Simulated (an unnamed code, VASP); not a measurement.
ZnCu2SnSe4: VASP beside the unnamed code

File POSCAR:

```
ZnCu2SnSe4
1.0
   -2.8497024624      2.8497024624      5.6917566642
    2.8497024624     -2.8497024624      5.6917566642
    2.8497024624      2.8497024624     -5.6917566642
Cu Zn Sn Se
2 1 1 4
Direct
    0.0000000000      0.0000000000      0.0000000000
    0.7500000000      0.2500000000      0.5000000000
    0.2500000000      0.7500000000      0.5000000000
    0.5000000000      0.5000000000      0.0000000000
    0.1033254109      0.6291550790      0.9923444395
    0.3708449210      0.3631893604      0.4741703319
    0.6368106396      0.1109809715      0.0076555605
    0.8890190285      0.8966745891      0.5258296681
```

File INCAR.step1:

```
  PREC = Accurate
  ENCUT = 660
  ISMEAR = -1
  SIGMA = 0.02
  LREAL = False
  LASPH = True
  NELM = 120
  NBANDS = 46
  GGA = PE
  ALGO = Normal
  EDIFF = 1E-5
  LWAVE = True
  LCHARG = False
  GGA_COMPAT = False
```

File INCAR.step2:

```
  PREC = Accurate
  ENCUT = 660
  EDIFF = 1E-6
  ISMEAR = -1
  SIGMA = 0.02
  LREAL = False
  LASPH = True
  NELM = 120
  ALGO = Normal
  ISIF = 2
  LWAVE = False
  LCHARG = False
  METAGGA = R2SCAN
  LMIXTAU = True
  NBANDS = 46
  ISTART = 1
  GGA_COMPAT = False
```

File KPOINTS:

```
regular mesh
0
Gamma
  6 6 6
```

Input for the unnamed code:

```yaml
crystal:
  lattice:
    - [-2.8497024624, 2.8497024624, 5.6917566642]
    - [2.8497024624, -2.8497024624, 5.6917566642]
    - [2.8497024624, 2.8497024624, -5.6917566642]
  atoms:
    - { symbol: Cu, position: [0.0, 0.0, 0.0] }
    - { symbol: Cu, position: [0.75, 0.25, 0.5] }
    - { symbol: Zn, position: [0.25, 0.75, 0.5] }
    - { symbol: Sn, position: [0.5, 0.5, 0.0] }
    - { symbol: Se, position: [0.1033254109, 0.629155079, 0.9923444395] }
    - { symbol: Se, position: [0.370844921, 0.3631893604, 0.4741703319] }
    - { symbol: Se, position: [0.6368106396, 0.1109809715, 0.0076555605] }
    - { symbol: Se, position: [0.8890190285, 0.8966745891, 0.5258296681] }
kpoints:
  mp_grid: { grid: [6, 6, 6] }
  band_path:
    path:
      - [0.0, 0.0, 0.0]
      - [0.0, 0.0, 0.5]
      - [0.25, 0.25, 0.25]
      - [0.0, 0.5, 0.0]
      - [0.5, 0.5, -0.5]
      - [0.3126680808, 0.6873319192, -0.3126680808]
      - [-0.3126680808, 0.3126680808, 0.3126680808]
      - [-0.1253361616, 0.1253361616, 0.5]
      - [0.5, 0.5, -0.1253361616]
      - [0.0, 0.05, 0.0]
    npoints: 1
hamiltonian:
  xc: r2scan
scf:
  occupations: { method: fermi_dirac, width: 0.02 }
  n_extra_bands: 6
output:
  forces: true
  stress: true
  eigenvalues: true
```

Alike in both runs: task single point; functional r2SCAN; k mesh 6 × 6 × 6; occupations fermi-dirac, width 0.02 eV; no spin polarisation.

|  | VASP | unnamed code |
| --- | --- | --- |
| version | VASP 6.6.1 | unnamed code |
| potentials or method | VASP PAW PBE potentials, release 64 (Cu, Zn, Sn_d, Se) | plane waves, PAW |
| plane-wave cutoff (eV) | 660 | 500 |
| valence electrons in the cell | 72 | 128 |

```csv
,VASP,unnamed code,unnamed code less VASP
pressure (GPa),0.0,0.0,-0.04
```

VASP's potentials were made for PBE, not for r2SCAN. VASP's potentials hold 72 valence electrons a cell and the unnamed code's 128, so a difference there can come from the potentials and not from the codes.

Run times:

- unnamed code: 49 s of wall time on 2 threads of an AMD EPYC 7R13 (Zen 3), started by `dft run input.yaml --threads 2 --pin off --max-ram 20275MiB --backend cpu --events-out ev --progress --plain --runs-dir out`.

Each run was timed once on a host shared with other jobs, which can slow it. A run may also have computed things that aren't shown. The unnamed code was a development build. These times show the scale of the cost.
